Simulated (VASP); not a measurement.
# BAs (F-43m) in VASP: single point with LDA

Aim: the single point of BAs with LDA.

Everything below comes from runs of VASP 6.6.1. Logs are shortened: lines on timing, memory, paths and dates and some standing lists are left out, and cuts for length are marked.

## 1. The cell of the first run

Symmetry: F-43m, No. 216, cubic system. The conventional cell has a = 4.732 Å, b = 4.732 Å, c = 4.732 Å, α = 90.00°, β = 90.00°, γ = 90.00°. Within 2.7 Å of B (site symmetry -43m) lie 4 As at 2.05 Å. Within 2.7 Å of As (site symmetry -43m) lie 4 B at 2.05 Å.

## 2. Single point, LDA

INCAR reads:

```
SYSTEM = BAs
PREC = Accurate
ENCUT = 500
EDIFF = 1E-6
ISMEAR = 0
SIGMA = 0.02
LREAL = .FALSE.
LASPH = .TRUE.
NELM = 120
ALGO = Normal
ISIF = 2
LWAVE = .FALSE.
LCHARG = .FALSE.
NBANDS = 11
GGA_COMPAT = .FALSE.
```

KPOINTS reads:

```
regular mesh
0
G
  10 10 10
  0 0 0
```

POSCAR reads:

```
BAs
1.0
    0.0000000000      2.3661934198      2.3661934198
    2.3661934198      0.0000000000      2.3661934198
    2.3661934198      2.3661934198      0.0000000000
B As
1 1
Direct
    0.0000000000      0.0000000000      0.0000000000
    0.2500000000      0.2500000000      0.2500000000
```

Potentials or basis: VASP PAW LDA potentials, release 64 (B, As).

The run is started by

```
> cat potpaw_LDA.64/B/POTCAR potpaw_LDA.64/As/POTCAR > POTCAR
> mpirun -np 1 vasp_std > vasp.out
```

OUTCAR:

```text
SYSTEM = BAs
   PREC = Accurate
   ENCUT = 500
   EDIFF = 1E-6
   ISMEAR = 0
   LREAL = .FALSE.
   LASPH = .TRUE.
   NELM = 120
   ISIF = 2

 ion  position               nearest neighbor table
   1  0.000  0.000  0.000-   2 2.05   2 2.05   2 2.05   2 2.05
   2  0.250  0.250  0.250-   1 2.05   1 2.05   1 2.05   1 2.05

  LATTYP: Found a face centered cubic cell.
 ALAT       =     4.7323868396

  Lattice vectors:

 A1 = (   0.0000000000,   2.3661934198,   2.3661934198)
 A2 = (   2.3661934198,   0.0000000000,   2.3661934198)
 A3 = (   2.3661934198,   2.3661934198,   0.0000000000)

Analysis of symmetry for initial positions (statically):
=====================================================================
 Subroutine PRICEL returns:
 Original cell was already a primitive cell.

 Routine SETGRP: Setting up the symmetry group for a
 face centered cubic supercell.

 Subroutine GETGRP returns: Found 24 space group operations
 (whereof 24 operations were pure point group operations)
 out of a pool of 48 trial point group operations.

The static configuration has the point symmetry T_d .

Analysis of symmetry for dynamics (positions and initial velocities):
=====================================================================
 Subroutine PRICEL returns:
 Original cell was already a primitive cell.

 Routine SETGRP: Setting up the symmetry group for a
 face centered cubic supercell.

 Subroutine GETGRP returns: Found 24 space group operations
 (whereof 24 operations were pure point group operations)
 out of a pool of 48 trial point group operations.

The dynamic configuration has the point symmetry T_d .

 Subroutine INISYM returns: Found 24 space group operations
 (whereof 24 operations are pure point group operations),
 and found     1 'primitive' translations

----------------------------------------------------------------------------------------

                                     Primitive cell

  volume of cell :      26.4960

  direct lattice vectors                    reciprocal lattice vectors
     0.000000000  2.366193420  2.366193420    -0.211309860  0.211309860  0.211309860
     2.366193420  0.000000000  2.366193420     0.211309860 -0.211309860  0.211309860
     2.366193420  2.366193420  0.000000000     0.211309860  0.211309860 -0.211309860

  length of vectors
     3.346302825  3.346302825  3.346302825     0.365999413  0.365999413  0.365999413

  position of ions in fractional coordinates (direct lattice)
     0.000000000  0.000000000  0.000000000
     0.250000000  0.250000000  0.250000000

  ion indices of the primitive-cell ions
   primitive index   ion index
                 1           1
                 2           2

----------------------------------------------------------------------------------------

 KPOINTS: regular mesh

Automatic generation of k-mesh.
 Grid dimensions read from file:
 generate k-points for:   10   10   10

 Generating k-lattice:

  Cartesian coordinates                     Fractional coordinates (reciprocal lattice)
    -0.021130986  0.021130986  0.021130986     0.100000000  0.000000000  0.000000000
     0.021130986 -0.021130986  0.021130986     0.000000000  0.100000000  0.000000000
     0.021130986  0.021130986 -0.021130986     0.000000000  0.000000000  0.100000000

  Length of vectors
     0.036599941  0.036599941  0.036599941

  Shift w.r.t. Gamma in fractional coordinates (k-lattice)
     0.000000000  0.000000000  0.000000000

 Subroutine IBZKPT returns following result:
 ===========================================

 Found     47 irreducible k-points:

 Following reciprocal coordinates:
            Coordinates               Weight
  0.000000  0.000000  0.000000      1.000000
  0.100000  0.000000  0.000000      8.000000
  0.200000  0.000000  0.000000      8.000000
  0.300000  0.000000  0.000000      8.000000
  0.400000  0.000000  0.000000      8.000000
  0.500000  0.000000  0.000000      4.000000
[... 16 lines left out ...]
  0.300000  0.300000  0.000000      6.000000
  0.400000  0.300000  0.000000     24.000000
 [... further k-points ...]
   k-points           NKPTS =     47   k-points in BZ     NKDIM =     47   number of bands    NBANDS=     11
   number of dos      NEDOS =    301   number of ions     NIONS =      2
   total plane-waves  NPLWV =  13824
   dimension x,y,z NGX =    24 NGY =   24 NGZ =   24
   dimension x,y,z NGXF=    48 NGYF=   48 NGZF=   48
   ions per type =               1   1
   NGX,Y,Z   is equivalent  to a cutoff of  11.92, 11.92, 11.92 a.u.
   NGXF,Y,Z  is equivalent  to a cutoff of  23.85, 23.85, 23.85 a.u.
 SYSTEM =  BAs
   PREC   = accura    normal or accurate (medium, high low for compatibility)
   ISTART =      0    job   : 0-new  1-cont  2-samecut
   ICHARG =      2    charge: 1-file 2-atom 10-const
   ISPIN  =      1    spin polarized calculation?
   LNONCOLLINEAR =      F non collinear calculations
   LSORBIT =      F    spin-orbit coupling
   LASPH  =      T    aspherical Exc in radial PAW
   ENCUT  =  500.0 eV  36.75 Ry    6.06 a.u.   6.10  6.10  6.10*2*pi/ulx,y,z
   NELM   =    120;   NELMIN=  2; NELMDL= -5     # of ELM steps
   EDIFF  = 0.1E-05   stopping-criterion for ELM
   LREAL  =      F    real-space projection
   EDIFFG = 0.1E-04   stopping-criterion for IOM
   NSW    =      0    number of steps for IOM
   IBRION =     -1    ionic relax: 0-MD 1-quasi-New 2-CG
   NFREE  =      0    steps in history (QN), initial steepest desc. (CG)
   ISIF   =      2    stress and relaxation
   ISYM   =      2    0-nonsym 1-usesym 2-fastsym
   POTIM  = 0.5000    time-step for ionic-motion
   TEBEG  =    0.0;   TEEND  =   0.0 temperature during run
   PSTRESS=    0.0 pullay stress
   NELECT =       8.0000    total number of electrons
   NUPDOWN=      -1.0000    fix difference up-down
   EMIN   =  10.00;   EMAX   =-10.00  energy-range for DOS
   EFERMI =   0.00;   METHOD = LEGACY
   ISMEAR =     0;   SIGMA  =   0.02  broadening in eV -4-tet -1-fermi 0-gaus
   EFERMI_NEDOS =   21; number of points for ismear=-14 and -15
   IALGO  =     38    algorithm
   IMIX   =      4    mixing-type and parameters
     AMIX     =   0.40;   BMIX     =  1.00
     AMIX_MAG =   1.60;   BMIX_MAG =  1.00
  volume/ion in A,a.u.               =      13.25        89.40
  Fermi-wavevector in a.u.,A,eV,Ry     =   1.098275  2.075440 16.411468  1.206209
  Thomas-Fermi vector in A             =   2.234650
   LORBIT       =      0    0 simple, 1 ext, 2 COOP (PROOUT), +10 PAW based schemes
   GGA     = CA    functional components
   LHFCALC =     F    Hartree Fock is set to
   AEXX    =    0.0000 exact exchange contribution
   IVDW    =     0    specifies the selected vdW correction
   LEPSILON=     F    determine dielectric tensor
   LRPA    =     F    only Hartree local field effects (RPA)
 non-spin polarized calculation
 Gauss-broadening in eV      SIGMA  =   0.02
  energy-cutoff  :      500.00
  volume of cell :       26.50
 maximum number of plane-waves:       692
   NGX = 13   NGY = 13   NGZ = 13

 number of electron       8.0000001 magnetization

 Free energy of the ion-electron system (eV)
  ---------------------------------------------------
  ext. energy  EPLUGINS =         0.00000000
  ---------------------------------------------------
  free energy    TOTEN  =       -12.92572164 eV

  energy without entropy =      -12.92572164  energy(sigma->0) =      -12.92572164

 E-fermi :   6.5657     XC(G=0): -10.9016

 val. band max:        6.4784425439   @ k =   0.0000   0.0000   0.0000
 cond. band min:       7.5752865495   @ k =   0.4000   0.4000   0.0000
 fundamental gap:      1.0968440056
 Fermi energy:         6.5656686779

 k-point     1 :       0.0000    0.0000    0.0000
  band No.  band energies     occupation
      1      -9.1563      2.00000
      2       6.4784      2.00000
      3       6.4784      2.00000
      4       6.4784      2.00000
      5       9.7644      0.00000
      6       9.7644      0.00000
      7       9.7644      0.00000
      8      11.5333      0.00000
      9      15.9780      0.00000
     10      19.6291      0.00000
     11      19.6291      0.00000

 k-point     2 :       0.1000    0.0000    0.0000
  band No.  band energies     occupation
      1      -8.9884      2.00000
      2       5.0730      2.00000
      3       6.1671      2.00000
      4       6.1671      2.00000
      5       9.9609      0.00000
      6      10.1724      0.00000
      7      10.1724      0.00000
      8      12.3321      0.00000
      9      16.6424      0.00000
     10      18.4619      0.00000
     11      18.4619      0.00000

 k-point     3 :       0.2000    0.0000    0.0000
  band No.  band energies     occupation
      1      -8.4925      2.00000
      2       2.6686      2.00000
      3       5.5775      2.00000
      4       5.5775      2.00000
      5       9.8033      0.00000
      6      10.9011      0.00000
      7      10.9011      0.00000
      8      13.8334      0.00000
      9      17.6635      0.00000
     10      17.7143      0.00000
     11      17.7143      0.00000

 k-point     4 :       0.3000    0.0000    0.0000
  band No.  band energies     occupation
      1      -7.7044      2.00000
      2       0.3289      2.00000
      3       5.0582      2.00000
      4       5.0582      2.00000
      5       9.5609      0.00000
      6      11.2960      0.00000
      7      11.2960      0.00000
      8      14.9542      0.00000
      9      17.8206      0.00000
     10      18.1756      0.00000
     11      18.1756      0.00000
[... 239 lines left out ...]
 k-point    22 :      -0.2000    0.2000    0.0000
  band No.  band energies     occupation
      1      -7.4351      2.00000
      2       0.9639      2.00000
      3       2.2882      2.00000
      4       5.1537      2.00000
      5      10.4835      0.00000
      6      11.6381      0.00000
      7      12.5424      0.00000
      8      13.5550      0.00000
      9      16.3981      0.00000
     10      19.1070      0.00000
     11      20.8104      0.00000

 k-point    23 :       0.3000    0.3000    0.0000
  band No.  band energies     occupation
      1      -7.1961      2.00000
      2       1.2771      2.00000
      3       3.1971      2.00000
      4       3.1971      2.00000
      5       7.8087      0.00000
      6      10.0901      0.00000
      7      15.0358      0.00000
      8      15.0358      0.00000
      9      17.6339      0.00000
     10      21.6570      0.00000
     11      21.8076      0.00000

 k-point    24 :       0.4000    0.3000    0.0000
  band No.  band energies     occupation
      1      -6.4501      2.00000
      2       0.0038      2.00000
      3       2.3853      2.00000
      4       2.8932      2.00000
      5       8.1121      0.00000
      6       9.8234      0.00000
      7      15.4392      0.00000
      8      15.6535      0.00000
      9      18.6207      0.00000
     10      22.4801      0.00000
     11      22.5710      0.00000

 [... further k-points ...]

------------------------ aborting loop because EDIFF is reached ----------------------------------------

  FORCE on cell =-STRESS in cart. coord.  units (eV):
  Direction    XX          YY          ZZ          XY          YZ          ZX
  --------------------------------------------------------------------------------------
  -------------------------------------------------------------------------------------
  Total        0.1556261      0.1556261      0.1556261     -0.0000000     -0.0000000     -0.0000000
  in kB        9.4104926      9.4104926      9.4104926     -0.0000000     -0.0000000     -0.0000000
  external PRESSURE =       9.4104926 kB  Pullay stress =       0.0000000 kB

 VOLUME and BASIS-vectors are now :
 -----------------------------------------------------------------------------
  energy-cutoff  :      500.00
  volume of cell :       26.50
      direct lattice vectors                 reciprocal lattice vectors
     0.000000000  2.366193420  2.366193420    -0.211309860  0.211309860  0.211309860
     2.366193420  0.000000000  2.366193420     0.211309860 -0.211309860  0.211309860
     2.366193420  2.366193420  0.000000000     0.211309860  0.211309860 -0.211309860

 POSITION                                       TOTAL-FORCE (eV/Angst)
 -----------------------------------------------------------------------------------
      0.00000      0.00000      0.00000         0.000000      0.000000      0.000000
      1.18310      1.18310      1.18310        -0.000000     -0.000000     -0.000000
 -----------------------------------------------------------------------------------
    total drift:                                0.000000      0.000000      0.000000

  FREE ENERGIE OF THE ION-ELECTRON SYSTEM (eV)
  ---------------------------------------------------
  free  energy   TOTEN  =       -12.9257216379 eV

  energy  without entropy=      -12.9257216379  energy(sigma->0) =      -12.92572164
```

Wall time 6.1 s (1 thread of Intel Xeon 8481C, shared host); peak memory 0.13 GiB.

What came out:

```yaml
Free_energy: -12.9257 eV
Pressure: 0.9 GPa
Band_gap_on_the_k_mesh: 1.10 eV (least direct gap 3.29 eV)
```

A k mesh can miss the band edges. LDA gaps usually lie below the measured ones, often by a third to a half.
